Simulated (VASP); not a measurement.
**CuO: single point with PBE**

The system is CuO.

```
Cu O
1.0
     2.91739    0.00000    0.00000
     0.03959    2.91717    0.00000
     0.01773    0.01747    5.24446
Cu O
2 2
Direct
  0.00000 0.50000 0.00000
  0.50000 0.00000 0.50000
  0.99842 0.00167 0.74989
  0.00158 0.99833 0.25011
```

* Program: VASP 6.6.1
* Task: single point
* Functional: PBE
* Potentials or basis: VASP PAW PBE potentials, release 64 (Cu_sv_GW, O)
* Cutoff: 820 eV
* k mesh: 9 × 9 × 5
* Occupations: fermi-dirac, width 0.05 eV
* Spin: no spin polarisation
* Dipole correction: no
* Further INCAR settings: ALGO = Normal; EDIFF = 1e-06; NBANDS = 33

```json
{"Pressure": "-1.3 GPa", "Largest force": "0.012 eV/Å", "Band gap on the k mesh": "zero (bands 25 and 26 overlap by 0.90 eV)"}
```

Forces in eV/Å, atoms in the order of the input:
```
Cu   0.000  0.000  0.000
Cu   0.000  0.000  0.000
O    0.005 -0.007  0.009
O   -0.005  0.007 -0.009
```

Stress tensor (GPa, compression positive):
```
 0.12 -0.09 -0.02
-0.09  0.09 -0.01
-0.02 -0.01 -4.12
```

Levels at points of the mesh, in eV from the Fermi level:
| k point | band 23 | band 24 | band 25 | band 26 | band 27 | band 28 |
| --- | --- | --- | --- | --- | --- | --- |
| (0.00, 0.00, 0.00) | -2.21 | -1.95 | 0.65 | 0.68 | 1.37 | 6.13 |

Wall time 12 min on 1 thread of Intel(R) Xeon(R) Platinum 8259CL CPU @ 2.50GHz (Skylake/Cascade Lake), with other jobs on the host, peak memory 0.62 GiB.

Caveat: semilocal functionals often make such compounds metallic where correlation or magnetic order opens a gap, which also shifts bond lengths. With open d or f shells a metallic result of PBE can be an artefact of self-interaction; +U or a hybrid may open a gap.
